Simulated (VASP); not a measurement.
# Ga2SbP: relaxation of cell and atoms with PBE

Ga2SbP:

```
P Sb Ga
1.0
     3.95527    0.00000    0.00000
    -1.97764    3.42537    0.00000
     0.00000    0.00000    6.45896
P Sb Ga
1 1 2
Direct
  0.66667 0.33333 0.00000
  0.33333 0.66667 0.50000
  0.66667 0.33333 0.62500
  0.33333 0.66667 0.12500
```

| Property | Result |
| --- | --- |
| Program | VASP 6.6.1 |
| Task | relaxation of cell and atoms |
| Functional | PBE |
| Potentials or basis | VASP PAW PBE potentials, release 64 (P, Sb, Ga_d) |
| Cutoff | 500 eV |
| k mesh | 6 × 6 × 4 |
| Occupations | fermi-dirac, width 0.02 eV |
| Spin | no spin polarisation |
| Dipole correction | no |
| Further INCAR settings | ALGO = Normal; EDIFF = 1e-07; IBRION = 2; EDIFFG = -0.005; NSW = 80; ISIF = 3 |

| Quantity | Value |
| --- | --- |
| Relaxed volume | 25.29 Å³/atom |
| Relaxed cell | a = 4.136 Å, b = 4.136 Å, c = 6.827 Å, α = 90.00°, β = 90.00°, γ = 120.00° |
| Space group after relaxing (to 0.1 Å) | P3m1 (No. 156) |
| Energy gained by relaxing | 198.0 meV/atom |
| Ionic steps | 12 |
| Pressure after relaxing | 0.0 GPa |
| Largest force after relaxing | 0.004 eV/Å |
| Band gap on the k mesh | zero (bands 18 and 19 overlap by 0.16 eV) |

Forces in eV/Å, atoms in the order of the input:
```
P    0.000  0.000  0.004
Sb   0.000  0.000  0.004
Ga   0.000  0.000 -0.004
Ga   0.000  0.000 -0.004
```

Step by step:
```
step  energy change (eV)  largest force (eV/Å)  pressure (GPa)  volume (Å³)
   1              0.0000                2.2851           13.18        87.51
   2             -0.5993                0.4409           -4.52       112.34
   3             -0.7229                0.8539           -0.99       103.67
   4             -0.7227                0.8753           -0.76       103.33
   5             -0.7685                0.4478           -0.26       102.01
   6             -0.7830                0.2758            0.38       100.75
   7             -0.7913                0.1101            0.00       101.23
   8             -0.7914                0.1079            0.02       101.21
   9             -0.7920                0.0307           -0.07       101.30
  10             -0.7921                0.0170           -0.10       101.33
  11             -0.7921                0.0047            0.05       101.09
  12             -0.7922                0.0037            0.00       101.15
```

Final structure:
```
CELL_PARAMETERS angstrom
4.13618 0.00000 0.00000
-2.06809 3.58203 0.00000
0.00000 0.00000 6.82719
ATOMIC_POSITIONS crystal
P 0.66667 0.33333 0.00028
Sb 0.33333 0.66667 0.49698
Ga 0.66667 0.33333 0.65017
Ga 0.33333 0.66667 0.10257
```

Levels at points of the mesh, in eV from the Fermi level:
```tsv
k point	band 14	band 15	band 16	band 17	band 18	band 19	band 20	band 21	band 22
(0.00, 0.00, 0.00)	-1.91	-1.91	-0.69	-0.60	0.14	0.14	1.04	2.69	2.69
(0.50, 0.00, 0.00)	-5.88	-4.21	-3.09	-2.63	-1.23	0.66	1.86	3.19	3.77
(0.00, 0.00, 0.50)	-4.27	-1.79	-1.79	-0.17	-0.17	0.03	1.94	3.24	3.24
(0.50, 0.00, 0.50)	-6.59	-2.87	-2.75	-2.12	-1.70	0.55	0.97	2.07	2.63
```

Run time: 9.6 min on 1 thread of Intel Xeon 8259CL, with other jobs on the host, peak memory 0.23 GiB.

Caveat: the volume moved by over 15 % at a fixed basis, so the end points are rough; semilocal functionals underestimate gaps, and a narrow one can read as zero; spin-orbit coupling is left out, which moves the levels of the heavy elements.
